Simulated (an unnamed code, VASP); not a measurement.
**MgZn3Te4 in VASP and in the unnamed code**

```
Mg Zn Te
1.0
     4.42348    0.00000    0.00000
     0.00000    4.42348    0.00000
     0.00000    0.00000   12.56381
Mg Zn Te
1 3 4
Cartesian
  2.2117 2.2117 0.0000
  0.0000 0.0000 9.3277
  2.2117 2.2117 6.2819
  0.0000 0.0000 3.2362
  2.2117 0.0000 4.7602
  0.0000 2.2117 1.7107
  2.2117 0.0000 10.8531
  0.0000 2.2117 7.8036
```

Alike in both runs: functional PBE; k mesh 6 × 6 × 4; occupations gaussian, width 0.02 eV; no spin polarisation.

The unnamed code relaxed the structure, and its values are those at the end. VASP's run is a single point on that final structure, the one shown.

```csv
,VASP,unnamed code
version,VASP 6.6.1,unnamed code
potentials or method,"VASP PAW PBE potentials, release 64 (Mg, Zn, Te), cutoff 520 eV","scalar-relativistic, plane waves, PAW"
valence electrons in the cell,62,110
```

|  | VASP | unnamed code | unnamed code less VASP |
| --- | --- | --- | --- |
| gap on the k mesh at the Fermi level (eV) | 1.28 | 1.28 | +0.003 |
| least direct gap on the mesh (eV) | 1.28 | 1.28 | +0.003 |
| pressure (GPa) | 0.0 | 0.0 | -0.05 |
| rms of the force components (eV/Å) | 0.004 | 0.002 | -0.0022 |

VASP's potentials hold 62 valence electrons a cell and the unnamed code's 110, so a difference there can come from the potentials and not from the codes.

Neither program's run includes spin-orbit coupling.

Run times:

- unnamed code: 247 s of wall time on 1 thread of an Intel Xeon at 2.5 GHz (Skylake/Cascade Lake), started by `dft run input.yaml --threads 1 --pin off --max-ram 2560MiB --backend cpu --events-out ev --progress --plain --runs-dir out`.

Each run was timed once on a host shared with other jobs, which can slow it. The unnamed code's time covers its whole relaxation, of 3 steps. The unnamed code was a development build.
